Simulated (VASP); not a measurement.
# Te3W (I4/mmm) in VASP: notebook, part 2 of 2

VASP 6.6.1. The steps go on from the part before.

## 3. Relaxation of cell and atoms, PBE

Input file INCAR:

```
PREC     = Accurate       # precision mode
ENCUT    = 500            # plane-wave cutoff, eV
EDIFF    = 1E-7           # SCF threshold, eV
ISMEAR   = 0              # smearing method
SIGMA    = 0.1            # smearing width, eV
LREAL    = F              # projectors in reciprocal space
LASPH    = T              # aspherical terms in the spheres
NELM     = 120            # most SCF steps
ALGO     = Normal         # electronic algorithm
ISIF     = 3              # what is computed and relaxed
LWAVE    = F              # write WAVECAR
LCHARG   = F              # write CHGCAR
GGA      = PE             # functional
IBRION   = 2              # ionic algorithm
NSW      = 90             # ionic steps
EDIFFG   = -0.04          # ionic threshold
GGA_COMPAT= F            
NELMIN   = 4
```

Input file KPOINTS:

```
regular mesh
0
Gamma
  6 6 6
```

Input file POSCAR:

```
Te3W
1.0
   -2.3447735098      2.3447735098      5.2376758920
    2.3447735098     -2.3447735098      5.2376758920
    2.3447735098      2.3447735098     -5.2376758920
Te W
3 1
Direct
    0.5000000000      0.5000000000      0.0000000000
    0.2500000000      0.7500000000      0.5000000000
    0.7500000000      0.2500000000      0.5000000000
    0.0000000000      0.0000000000      0.0000000000
```

Potentials or basis: VASP PAW PBE potentials, release 64 (Te, W_sv).

Command:

```sh
$ cat potpaw_PBE.64/Te/POTCAR potpaw_PBE.64/W_sv/POTCAR > POTCAR
$ mpirun -np 1 vasp_std > vasp.out
```

OUTCAR:

```text
PREC = Accurate
   ENCUT = 500
   EDIFF = 1E-7
   ISMEAR = 0
   LREAL = F
   LASPH = T
   NELM = 120
   ISIF = 3
   GGA = PE
   IBRION = 2
   NSW = 90
   EDIFFG = -0.04
   NELMIN = 4

 ion  position               nearest neighbor table
   1  0.500  0.500  0.000-   4 3.32   4 3.32   4 3.32   4 3.32   3 3.52   2 3.52   3 3.52   2 3.52
                             2 3.52   2 3.52   3 3.52   3 3.52
   2  0.250  0.750  0.500-   3 3.32   3 3.32   3 3.32   3 3.32   4 3.52   1 3.52   4 3.52   1 3.52
                             4 3.52   4 3.52   1 3.52   1 3.52
   3  0.750  0.250  0.500-   2 3.32   2 3.32   2 3.32   2 3.32   4 3.52   1 3.52   4 3.52   1 3.52
                             1 3.52   1 3.52   4 3.52   4 3.52
   4  0.000  0.000  0.000-   1 3.32   1 3.32   1 3.32   1 3.32   3 3.52   2 3.52   3 3.52   2 3.52
                             3 3.52   3 3.52   2 3.52   2 3.52

  LATTYP: Found a body centered tetragonal cell.
 ALAT       =     4.6895470196
 C/A-ratio  =     2.2337662338

  Lattice vectors:

 A1 = (  -2.3447735098,   2.3447735098,   5.2376758920)
 A2 = (   2.3447735098,  -2.3447735098,   5.2376758920)
 A3 = (   2.3447735098,   2.3447735098,  -5.2376758920)

Analysis of symmetry for initial positions (statically):
=====================================================================
 Subroutine PRICEL returns:
 Original cell was already a primitive cell.

 Routine SETGRP: Setting up the symmetry group for a
 body centered tetragonal supercell.

 Subroutine GETGRP returns: Found 16 space group operations
 (whereof 16 operations were pure point group operations)
 out of a pool of 16 trial point group operations.

The static configuration has the point symmetry D_4h.

Analysis of symmetry for dynamics (positions and initial velocities):
=====================================================================
 Subroutine PRICEL returns:
 Original cell was already a primitive cell.

 Routine SETGRP: Setting up the symmetry group for a
 body centered tetragonal supercell.

 Subroutine GETGRP returns: Found 16 space group operations
[... 145 lines left out ...]
   NGX = 23   NGY = 23   NGZ = 23

--------------------------------------- Ionic step        1  -------------------------------------------

 number of electron      32.0000001 magnetization

 Free energy of the ion-electron system (eV)
  ---------------------------------------------------
  ext. energy  EPLUGINS =         0.00000000
  ---------------------------------------------------
  free energy    TOTEN  =       -17.01094733 eV

  energy without entropy =      -16.97880704  energy(sigma->0) =      -16.99487719

------------------------ aborting loop because EDIFF is reached ----------------------------------------

  FORCE on cell =-STRESS in cart. coord.  units (eV):
  Direction    XX          YY          ZZ          XY          YZ          ZX
  --------------------------------------------------------------------------------------
  -------------------------------------------------------------------------------------
  Total       -6.3298517     -6.3298517     -9.6782550      0.0000000     -0.0000000      0.0000000
  in kB      -88.0447991    -88.0447991   -134.6192702      0.0000000     -0.0000000      0.0000000
  external PRESSURE =    -103.5696228 kB  Pullay stress =       0.0000000 kB
[... 95 lines left out ...]
  FREE ENERGIE OF THE ION-ELECTRON SYSTEM (eV)
  ---------------------------------------------------
  free  energy   TOTEN  =       -17.9350865527 eV

  energy  without entropy=      -17.9211511097  energy(sigma->0) =      -17.92811883

 E-fermi :   9.9689     XC(G=0): -11.1576

 val. band max:        9.9484888209   @ k =   0.5000   0.5000   0.1667
 cond. band min:      10.0064501426   @ k =  -0.3333  -0.3333   0.1667
 fundamental gap:      0.0579613216
 Fermi energy:         9.9689442595

 k-point     1 :       0.0000    0.0000    0.0000
  band No.  band energies     occupation
      1     -64.6095      2.00000
      2     -28.7552      2.00000
      3     -28.7273      2.00000
      4     -28.7273      2.00000
      5      -4.9266      2.00000
      6      -0.2865      2.00000
[... 541 lines left out ...]
     19      11.7487      0.00000
     20      12.2001      0.00000

 [... further k-points ...]

[... ionic steps 4 to 10 ...]

--------------------------------------- Ionic step       11  -------------------------------------------

 number of electron      32.0000000 magnetization

------------------------ aborting loop because EDIFF is reached ----------------------------------------
[... 71 lines left out ...]
--------------------------------------- Ionic step       13  -------------------------------------------

 number of electron      32.0000000 magnetization

 Free energy of the ion-electron system (eV)
  ---------------------------------------------------
  ext. energy  EPLUGINS =         0.00000000
  ---------------------------------------------------
  free energy    TOTEN  =       -18.86708368 eV

  energy without entropy =      -18.85673104  energy(sigma->0) =      -18.86190736

 E-fermi :  10.2077     XC(G=0): -11.2228

 val. band max:       10.0779270532   @ k =   0.5000   0.3333  -0.0000
 cond. band min:      10.2428376509   @ k =   0.5000   0.0000  -0.0000
 fundamental gap:      0.1649105977
 Fermi energy:        10.2077399327

 k-point     1 :       0.0000    0.0000    0.0000
  band No.  band energies     occupation
      1     -64.4034      2.00000
      2     -28.5348      2.00000
      3     -28.5335      2.00000
      4     -28.5335      2.00000
      5      -4.8448      2.00000
      6      -0.1002      2.00000
[... 574 lines left out ...]
  FREE ENERGIE OF THE ION-ELECTRON SYSTEM (eV)
  ---------------------------------------------------
  free  energy   TOTEN  =       -18.8670836773 eV

  energy  without entropy=      -18.8567310394  energy(sigma->0) =      -18.86190736

 reached required accuracy - stopping structural energy minimisation
```

OSZICAR:

```text
N       E                     dE             d eps       ncg     rms          rms(c)
DAV:   1     0.187445504403E+03    0.18745E+03   -0.13766E+04  1320   0.139E+03
DAV:   2    -0.459536938795E+01   -0.19204E+03   -0.18583E+03  1428   0.301E+02
DAV:   3    -0.178483927810E+02   -0.13253E+02   -0.12434E+02  1524   0.649E+01
[... 185 lines left out ...]
DAV:   4    -0.188670924260E+02    0.12579E-02   -0.39535E-03  1484   0.385E-01    0.760E-02
DAV:   5    -0.188670898172E+02    0.26088E-05   -0.14668E-04  1392   0.776E-02    0.444E-02
DAV:   6    -0.188670839228E+02    0.58945E-05   -0.35085E-05  1488   0.368E-02    0.142E-02
DAV:   7    -0.188670835853E+02    0.33748E-06   -0.40667E-06  1524   0.130E-02    0.987E-03
DAV:   8    -0.188670836773E+02   -0.91987E-07   -0.19465E-07   904   0.375E-03
  13 F= -.18867084E+02 E0= -.18861907E+02  d E =-.294614E-01
```

It took 8.2 min on 1 thread of Intel Xeon 6975P-C (Granite Rapids), shared host; peak memory 0.38 GiB.

Results:

```yaml
Free_energy: -18.8671 eV
Relaxed_volume: 22.90 Å³/atom
Relaxed_cell: a = 5.061 Å, b = 5.061 Å, c = 5.061 Å, α = 120.07°, β = 120.07°, γ = 89.88°
Space_group_after_relaxing_to_0.1_Å: Fm-3m (No. 225)
Energy_gained_by_relaxing: 464.0 meV/atom
Ionic_steps: 13
Pressure_after_relaxing: 0.1 GPa
Band_gap_on_the_k_mesh: zero (bands 16 and 17 overlap by 1.50 eV)
```

The path:
```csv
step,energy change (eV),largest force (eV/Å),pressure (GPa),volume (Å³)
1,0.0000,0.0000,-10.36,115.19
2,-0.7938,0.0000,8.99,86.80
3,-0.9241,0.0000,1.36,93.16
4,-1.3735,0.0000,3.26,89.63
5,-0.6207,0.0000,29.57,75.73
6,-1.5567,0.0000,9.21,84.65
7,-1.7785,0.0000,2.42,89.41
8,-1.8265,0.0000,-1.03,92.68
9,-1.8267,0.0000,-1.18,92.84
10,-1.8366,0.0000,-0.89,92.60
11,-1.8553,0.0000,-0.08,91.78
12,-1.8553,0.0000,0.32,91.40
13,-1.8561,0.0000,0.11,91.59
```

Final structure:
```
Te W
1.0
    -2.52803    2.52803    3.58284
     2.52803   -2.52803    3.58284
     2.52803    2.52803   -3.58284
Te W
3 1
Direct
  0.50000 0.50000 0.00000
  0.25000 0.75000 0.50000
  0.75000 0.25000 0.50000
  0.00000 0.00000 0.00000
```

Caveat: the volume moved by over 15 % at a fixed basis, so the end points are rough; spin-orbit coupling is left out, which moves the levels of the heavy elements.

The gap in the log of VASP goes by the Fermi energy; the results here count the filled bands.